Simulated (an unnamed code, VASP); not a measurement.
## TlCl in VASP and in the unnamed code

File INCAR:

```
  PREC = Accurate
  ENCUT = 500
  EDIFF = 1E-7
  ISMEAR = -1
  SIGMA = 0.1
  LREAL = False
  LASPH = True
  NELM = 120
  ALGO = Normal
  ISIF = 3
  LWAVE = False
  LCHARG = False
  GGA = PS
  IBRION = 2
  NSW = 100
  EDIFFG = -0.002
  GGA_COMPAT = False
  NELMIN = 4
```

Contents of KPOINTS:

```
regular mesh
0
Gamma
  12 12 12
```

POSCAR

```
TlCl
1.0
    3.8340000000      0.0000000000      0.0000000000
    0.0000000000      3.8340000000      0.0000000000
    0.0000000000      0.0000000000      3.8340000000
Tl Cl
1 1
Direct
    0.0000000000      0.0000000000      0.0000000000
    0.5000000000      0.5000000000      0.5000000000
```

Input for the unnamed code:

```yaml
crystal:
  lattice:
    - [3.834, 0.0, 0.0]
    - [0.0, 3.834, 0.0]
    - [0.0, 0.0, 3.834]
  atoms:
    - { symbol: Tl, position: [0.0, 0.0, 0.0] }
    - { symbol: Cl, position: [0.5, 0.5, 0.5] }
kpoints:
  mp_grid: { grid: [12, 12, 12] }
scf:
  occupations: { method: fermi_dirac, width: 0.1 }
hamiltonian:
  xc: pbesol
  pseudopotentials: { kind: paw }
relax:
  f_tol: 0.002
  max_steps: 80
  cell: {}
output:
  forces: true
  stress: true
```

Alike in both runs: task relaxation of cell and atoms; functional PBEsol; k mesh 12 × 12 × 12; occupations fermi-dirac, width 0.1 eV; no spin polarisation.

|  | VASP | unnamed code |
| --- | --- | --- |
| version | VASP 6.6.1 | unnamed code |
| potentials or method | VASP PAW PBE potentials, release 64 (Tl_d, Cl) | PAW with the unnamed code's default frozen-core files, scalar-relativistic |
| plane-wave cutoff (eV) | 500 | 420 |
| valence electrons in the cell | 20 | 20 |

|  | VASP | unnamed code | unnamed code less VASP |
| --- | --- | --- | --- |
| relaxed volume (Å³/atom) | 26.71 | 26.77 | +0.067 |
| relaxed length of the cell vector where the two differ most in proportion (Å) | 3.766 | 3.769 | +0.0032 |

VASP's potentials were made for PBE, not for PBEsol.

Neither program's run includes spin-orbit coupling.

Wall times: PBEsol relaxation in the unnamed code, 15 s on one thread of Arm Neoverse V1. The hosts were shared with other jobs. The unnamed code was a development build.
